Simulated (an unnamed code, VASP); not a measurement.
# Si8O15: VASP beside the unnamed code

```
CELL_PARAMETERS angstrom
-4.22440 -4.22440 0.00000
4.22440 -4.22440 0.00000
0.00000 0.00000 5.37920
ATOMIC_POSITIONS crystal
Si 0.50000 0.50000 0.00000
Si 0.00000 0.50000 0.25000
Si 0.50000 0.50000 0.50000
Si 0.00000 0.50000 0.75000
Si 0.00000 0.00000 0.00000
Si 0.50000 0.00000 0.25000
Si 0.00000 0.00000 0.50000
Si 0.50000 0.00000 0.75000
O 0.19310 0.50000 0.00000
O 0.00000 0.19310 0.25000
O 0.80690 0.50000 0.00000
O 0.00000 0.80690 0.25000
O 0.19310 0.50000 0.50000
O 0.00000 0.19310 0.75000
O 0.80690 0.50000 0.50000
O 0.00000 0.80690 0.75000
O 0.69310 0.00000 0.00000
O 0.50000 0.69310 0.25000
O 0.30690 0.00000 0.00000
O 0.50000 0.30690 0.25000
O 0.50000 0.69310 0.75000
O 0.69310 0.00000 0.50000
O 0.50000 0.30690 0.75000
```

Alike in both runs: task relaxation of the atoms; functional PBE; dispersion D3(BJ); k mesh 2 × 2 × 2; occupations fermi-dirac, width 0.05 eV; no spin polarisation.

|  | VASP | unnamed code |
| --- | --- | --- |
| version | VASP 6.6.1 | unnamed code |
| potentials or method | VASP PAW PBE potentials, release 64 (Si, O) | scalar-relativistic, plane waves, PAW |
| plane-wave cutoff (eV) | 520 | 420 |
| valence electrons in the cell | 122 | 122 |

```csv
,VASP,unnamed code,unnamed code less VASP
"gap on the k mesh at the Fermi level, each at its own relaxed structure (eV)",2.84,2.84,+0.001
```

The k mesh is coarse, so the values compare programs but aren't converged.

Cost of the runs:

- unnamed code: 37 s of wall time on 1 thread of an Arm Neoverse V2, started by `dft run input.yaml --threads 1 --pin off --max-ram 3072MiB --backend cpu --events-out ev --progress --plain --runs-dir out`.

Each run was timed once on a shared host, so it is rough. The unnamed code's time covers its whole relaxation, of 6 steps. The unnamed code was a development build.
